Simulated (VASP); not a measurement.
Here is a VASP 6.6.1 calculation.

Contents of INCAR:

```
ALGO = Normal
EDIFF = 1E-7
EDIFFG = -0.03
ENCUT = 500
GGA = PS
GGA_COMPAT = F
IBRION = 2
ISIF = 3
ISMEAR = -1
LASPH = T
LCHARG = F
LREAL = F
LWAVE = F
NELM = 120
NELMIN = 4
NSW = 80
PREC = Accurate
SIGMA = 0.05
```

Contents of KPOINTS:

```
k-points
0
Gamma
  7 7 7
```

Contents of POSCAR:

```
HfH2
1.0
   -1.7390000000      1.7390000000      2.1805000000
    1.7390000000     -1.7390000000      2.1805000000
    1.7390000000      1.7390000000     -2.1805000000
Hf H
1 2
Direct
    0.0000000000      0.0000000000      0.0000000000
    0.7500000000      0.2500000000      0.5000000000
    0.2500000000      0.7500000000      0.5000000000
```

Potentials or basis: VASP PAW PBE potentials, release 64 (Hf_pv, H).

Run with:

```sh
$ cat potpaw_PBE.64/Hf_pv/POTCAR potpaw_PBE.64/H/POTCAR > POTCAR
$ mpirun -np 1 vasp_std > vasp.out
```

(1) Predict the relaxed volume.

(2) What does it give for the band gap on the k mesh?

(3) What does it give for the space group after relaxing (to 0.1 Å)?

## Answers

(1) 8.45 Å³/atom.

(2) zero (bands 6 and 7 overlap by 0.65 eV).

(3) I4/mmm (No. 139).

Caveat: the PAW data sets were made with another functional, which shifts forces and pressure a little; spin-orbit coupling is left out, which moves the levels of the heavy elements.

The PBEsol cell relaxation behind this (3 atoms in its input) took 16 s (wall time) on one MPI rank of Intel Xeon 8481C. The host was shared with other jobs, which can slow a run.
